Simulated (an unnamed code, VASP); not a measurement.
# Te in VASP and in the unnamed code

```
Te
1.0
     0.00000    2.10063    3.74587
     2.07856    0.00000    3.74587
     2.07856    2.10063    0.00000
Te
1
Direct
  0.00000 0.00000 0.00000
```

Alike in both runs: task relaxation of cell and atoms; functional PBEsol; k mesh 6 × 6 × 6; occupations gaussian, width 0.1 eV; no spin polarisation.

|  | VASP | unnamed code |
| --- | --- | --- |
| version | VASP 6.6.1 | unnamed code |
| potentials or method | VASP PAW PBE potentials, release 64 (Te) | scalar-relativistic, plane waves, PAW |
| plane-wave cutoff (eV) | 600 | 420 |
| valence electrons in the cell | 6 | 16 |

The unnamed code gave:

```
gap on the k mesh at the Fermi level, each at its own relaxed structure (eV)  : none
relaxed volume (Å³/atom)                                                      : 33.20
relaxed length of the cell vector where the two differ most in proportion (Å) : 4.319
```

Problem. Which values does VASP return?

Solution. gap on the k mesh at the Fermi level, each at its own relaxed structure (eV): none; relaxed volume (Å³/atom): 33.04; relaxed length of the cell vector where the two differ most in proportion (Å): 4.303.

VASP's potentials were made for PBE, not for PBEsol. A gap of «none» marks a metal or a gap that the smearing closes. VASP's potentials hold 6 valence electrons a cell and the unnamed code's 16, so a difference there can come from the potentials and not from the codes.

The k mesh is coarse, so the values compare programs but aren't converged. Spin-orbit coupling is off throughout.
